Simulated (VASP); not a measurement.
# LiBe16 (a cell with a defect) in VASP: notebook, part 2 of 2

VASP 6.6.1.

## Step 3: Single point, PBE

File INCAR:

```
SYSTEM = LiBe16
ALGO = Normal
EDIFF = 1E-6
ENCUT = 520
GGA = PE
ISIF = 2
ISMEAR = 0
LASPH = .TRUE.
LCHARG = .TRUE.
LELF = .TRUE.
LREAL = Auto
LVHAR = .TRUE.
LWAVE = .FALSE.
NBANDS = 32
NELM = 60
PREC = Accurate
SIGMA = 0.1
```

File KPOINTS:

```
k-points
0
G
  4 4 3
  0 0 0
```

File POSCAR:

```
LiBe16
1.0
   -2.2900000000     -3.9663960000      0.0000000000
    3.4350000000     -1.9831980000      0.0000000000
    0.0000000000      0.0000000000      7.1768600000
Be Li
16 1
Direct
    0.7815182210      0.4425847820     -0.0078084288
    0.5115421853      0.3497987203      0.2477746535
    0.7618131919      0.5275278630      0.4927932271
    0.5111440423      0.3497519234      0.7376508668
    0.5739372361      0.0418539362     -0.0064707964
    0.2545588602      0.9051530684      0.2469394694
    0.5095966265      0.0351351600      0.4929682340
    0.2544522840      0.9049093829      0.7387932884
    0.1888404449      0.2230811117     -0.0079607238
    0.0161420103      0.4056364493      0.2458314639
    0.2658229554      0.5491690154      0.4925024314
    0.0163997230      0.4056787091      0.7386812617
   -0.0239386537     -0.1631949103     -0.0065309899
    0.7406031622      0.8439881343      0.2483541549
    0.0072465623      0.0427664127      0.4928294547
    0.7409670284      0.8443556026      0.7381095632
    0.3758552806      0.6319122540      0.9927780394
```

Potentials or basis: VASP PAW PBE potentials, release 64 (Be, Li_sv).

Run with:

```sh
$ cat potpaw_PBE.64/Be/POTCAR potpaw_PBE.64/Li_sv/POTCAR > POTCAR
$ mpirun -np 1 vasp_std > vasp.out
```

OUTCAR:

```text
SYSTEM = LiBe16
   EDIFF = 1E-6
   ENCUT = 520
   GGA = PE
   ISIF = 2
   ISMEAR = 0
   LASPH = .TRUE.
   LREAL = Auto
   NELM = 60
   PREC = Accurate

 ion  position               nearest neighbor table
   1  0.782  0.443  0.992-  13 1.80   5 1.85  17 2.00   9 2.06  12 2.12  10 2.12   4 2.24   2 2.24

   2  0.512  0.350  0.248-   6 2.12   7 2.16   3 2.21   5 2.21  14 2.22  11 2.23  17 2.23   1 2.24
                            14 2.26  10 2.28  10 2.32
   3  0.762  0.528  0.493-  14 2.16  16 2.17  12 2.17  10 2.18   2 2.21   4 2.21  15 2.23   7 2.27
                            11 2.27  11 2.31   7 2.32  15 2.33
[... 1029 lines left out ...]
  Total       10.4999155     15.3625769      2.5213835     -5.2728770      0.0059627     -0.0101221
  in kB      129.0328714    188.7898441     30.9851406    -64.7980895      0.0732755     -0.1243894
  external PRESSURE =     116.2692854 kB  Pullay stress =       0.0000000 kB

 VOLUME and BASIS-vectors are now :
 -----------------------------------------------------------------------------
  energy-cutoff  :      520.00
  volume of cell :      130.38
      direct lattice vectors                 reciprocal lattice vectors
    -2.290000000 -3.966396000  0.000000000    -0.109170306 -0.189088533  0.000000000
     3.435000000 -1.983198000  0.000000000     0.218340611 -0.126059022  0.000000000
     0.000000000  0.000000000  7.176860000     0.000000000  0.000000000  0.139336702

 POSITION                                       TOTAL-FORCE (eV/Angst)
 -----------------------------------------------------------------------------------
     -0.26940     -3.97754      7.12082        -0.007986     -0.004226      0.000065
      0.03013     -2.72270      1.77824         0.001337      0.001398      0.012789
      0.06751     -4.06784      3.53671         0.001661      0.001977     -0.002918
      0.03088     -2.72103      5.29402         0.000814     -0.004080      0.000190
     -1.17055     -2.35947      7.13042         0.005749     -0.003869     -0.011700
      2.52626     -2.80478      1.77225         0.001298      0.001072      0.000393
[... 9 lines left out ...]
      1.20355     -4.61349      5.29731         0.002641     -0.001838     -0.003837
      1.30991     -2.74400      7.12503         0.004746     -0.002491      0.007330
 -----------------------------------------------------------------------------------
    total drift:                                0.000498      0.001452      0.004751

  FREE ENERGIE OF THE ION-ELECTRON SYSTEM (eV)
  ---------------------------------------------------
  free  energy   TOTEN  =       -57.5128582102 eV

  energy  without entropy=      -57.4943451365  energy(sigma->0) =      -57.50360167
```

stdout:

```text
POSCAR found type information on POSCAR BeLi
 POSCAR found :  2 types and      17 ions
 scaLAPACK will be used
 LDA part: xc-table for (Slater+PW92), standard interpolation
 POSCAR, INCAR and KPOINTS ok, starting setup
 FFT: planning ... GRIDC
 FFT: planning ... GRID_SOFT
 FFT: planning ... GRID
 WAVECAR not read
 entering main loop
```

Run time: 67 s. Hardware: 1 thread of Intel Xeon 6975P-C (Granite Rapids), shared host; peak memory 0.26 GiB.

Results:

```
Free energy            : -57.5129 eV
Largest force          : 0.014 eV/Å
Band gap on the k mesh : zero (an odd number of electrons rules out a gap without spin polarisation)
```

Forces on the atoms (eV/Å):
```
Be  -0.008 -0.004  0.000
Be   0.001  0.001  0.013
Be   0.002  0.002 -0.003
Be   0.001 -0.004  0.000
Be   0.006 -0.004 -0.012
Be   0.001  0.001  0.000
Be  -0.002 -0.005 -0.001
Be  -0.003  0.004 -0.013
Be  -0.007  0.009  0.004
Be  -0.004  0.000  0.009
Be  -0.002 -0.003  0.001
Be  -0.002  0.003  0.000
Be   0.008  0.005  0.001
Be   0.001 -0.006  0.001
Be  -0.001  0.005 -0.004
Be   0.003 -0.002 -0.004
Li   0.005 -0.002  0.007
```

Levels at points of the mesh, in eV from the Fermi level:
```
           k point  band 13  band 14  band 15  band 16  band 17  band 18  band 19  band 20  band 21  band 22
(0.00, 0.00, 0.00)    -3.72    -3.35    -3.33    -1.38     0.06     0.29     0.50     0.94     1.24     1.70
(0.50, 0.00, 0.00)    -2.41    -2.32    -2.22    -1.84    -1.55    -0.11     0.24     0.26     0.68     0.87
(0.00, 0.50, 0.00)    -3.69    -3.52    -3.10    -2.62    -2.39    -0.50     0.65     1.18     1.24     1.34
(0.50, 0.50, 0.00)    -5.26    -1.24    -1.13    -0.63    -0.07     0.14     0.49     0.53     1.29     2.46
```

Caveat: the k points lie up to 0.40 Å⁻¹ apart, too coarse for converged energies and pressures of a metal; the cutoff is under 1.25 times the usual one of these potentials, so pressure, stress and relaxed cells hold a basis-set (Pulay) error.
